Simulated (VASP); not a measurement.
Wanted: the native input for a VASP 6.6.1 run.

```
Task                   : single point
Functional             : PBEsol
Potentials or basis    : VASP PAW PBE potentials, release 64 (Ta_pv, C)
Cutoff                 : 600 eV
k mesh                 : 18 × 18 × 10
Occupations            : gaussian, width 0.15 eV
Spin                   : no spin polarisation
Dipole correction      : no
Further INCAR settings : ALGO = Normal; EDIFF = 1e-06; NBANDS = 20
```

The structure of Ta2C lies in POSCAR:

```
Ta2C
1.0
    3.0953007044      0.0000000000      0.0000000000
   -1.5476503522      2.6806090424      0.0000000000
    0.0000000000      0.0000000000      4.9210802796
Ta C
2 1
Direct
    0.3333333333      0.6666666667      0.2528761934
    0.6666666667      0.3333333333      0.7471238066
   -0.0969211164      0.0000000000      0.0000000000
```

This cell differs from its parent crystal: atom 3 (C) moved by (-0.300, +0.000) A along x and z.

One way to write it, as run:

INCAR

```
SYSTEM = Ta2C
ALGO = Normal
EDIFF = 1E-6
ENCUT = 600
GGA = PS
GGA_COMPAT = .False.
ISIF = 2
ISMEAR = 0
LASPH = .True.
LCHARG = .False.
LREAL = .False.
LWAVE = .False.
NBANDS = 20
NELM = 120
PREC = Accurate
SIGMA = 0.15
```

KPOINTS

```
k-points
0
Gamma
  18 18 10
  0 0 0
```

Potentials or basis: VASP PAW PBE potentials, release 64 (Ta_pv, C).

Launch:

```bash
$ cat potpaw_PBE.64/Ta_pv/POTCAR potpaw_PBE.64/C/POTCAR > POTCAR
$ mpirun -np 1 vasp_std > vasp.out
```

It gave:

```
Pressure               : 8.4 GPa
Largest force          : 5.605 eV/Å
Band gap on the k mesh : zero (bands 13 and 14 overlap by 0.44 eV)
```

Caveat: the cell differs from its parent crystal (atom 3 (C) moved by (-0.300, +0.000) A along x and z); the stress differs along the axes, from 4 to 10 GPa; the PAW data sets were made with another functional, which shifts forces and pressure a little; spin-orbit coupling is left out, which moves the levels of the heavy elements.

It took 13 min on 1 thread of Oxide Virtual Turin-like Processor (shared host), peak memory 0.79 GiB.
